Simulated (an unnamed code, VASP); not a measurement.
## Two plane-wave programs on Ti2AlC

```
CELL_PARAMETERS angstrom
3.04780 0.00000 0.00000
-1.52390 2.63947 0.00000
0.00000 0.00000 13.67792
ATOMIC_POSITIONS crystal
Ti 0.33333 0.66667 0.08375
Ti 0.66667 0.33333 0.58375
Ti 0.66667 0.33333 0.91625
Ti 0.33333 0.66667 0.41625
Al 0.33333 0.66667 0.75000
Al 0.66667 0.33333 0.25000
C 0.00000 0.00000 0.00000
C 0.00000 0.00000 0.50000
```

Alike in both runs: functional r2SCAN; dispersion D4; k mesh 10 × 10 × 2; no spin polarisation.

The unnamed code relaxed the structure, and its values are those at the end. VASP's run is a single point on that final structure, the one shown.

```csv
,VASP,unnamed code
version,VASP 6.6.1,unnamed code
potentials or method,"VASP PAW PBE potentials, release 64 (Ti_sv, Al, C), cutoff 520 eV","plane waves, PAW"
occupations,"methfessel-paxton of order 1, width 0.1 eV","cold, width 0.1 eV"
valence electrons in the cell,62,62
```

```tsv
	VASP	unnamed code	unnamed code less VASP
pressure (GPa)	0.4	0.0	-0.42
rms of the force components (eV/Å)	0.043	0.000	-0.0428
```

VASP's potentials were made for PBE, not for r2SCAN. The unnamed code's warnings: stress scf threshold loose, structure snapped to symmetry.
